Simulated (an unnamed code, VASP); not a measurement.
# Two plane-wave programs on TiSi2

```xyz
6
Lattice="1.7428 -6.6294 0.0000 1.7428 6.6294 0.0000 0.0000 0.0000 3.5318" Properties=species:S:1:pos:R:3 pbc="T T T"
Ti    1.7428   -5.2702    2.6489
Ti    1.7428    5.2702    0.8830
Si    1.7428   -0.7932    2.6489
Si    1.7428    0.7932    0.8830
Si    1.7428    3.3209    2.6489
Si    1.7428   -3.3209    0.8830
```

Alike in both runs: functional LDA; k mesh 14 × 14 × 14; occupations gaussian, width 0.1 eV; no spin polarisation.

The unnamed code relaxed the structure, and its values are those at the end. VASP's run is a single point on that final structure, the one shown.

```csv
,VASP,unnamed code
version,VASP 6.6.1,unnamed code
potentials or method,"VASP PAW LDA potentials, release 64 (Ti_sv, Si)","scalar-relativistic, plane waves, PAW"
plane-wave cutoff (eV),520,420
valence electrons in the cell,40,40
```

The unnamed code gave:

* gap on the k mesh at the Fermi level (eV): none
* pressure (GPa): 0.0

Estimate VASP's values.

gap on the k mesh at the Fermi level (eV): none; pressure (GPa): 0.2.

The unnamed code warns that its potentials were made for another functional, while VASP's fit it. LDA's correlation is that of Perdew and Zunger in VASP and of Perdew and Wang (1992) in the unnamed code. A gap of «none» marks a metal or a gap that the smearing closes.

Time and hardware:

|  | unnamed code | VASP |
| --- | --- | --- |
| wall time | 44 s | not given |
| run on | 4 threads | 1 core |
| processor | Intel Xeon 6975P-C (Granite Rapids) | Intel Xeon 8259CL |
| launch command | `dft run input.yaml --threads 4 --pin off --max-ram 10240MiB --backend cpu --events-out ev --progress --plain --runs-dir out` | `mpirun -np 1 vasp_std > vasp.out` |

Each time is that of a single run on a host shared with other jobs, which can slow it. The unnamed code's time covers its whole relaxation, of 6 steps. The unnamed code was a development build. These times show the scale of the cost.
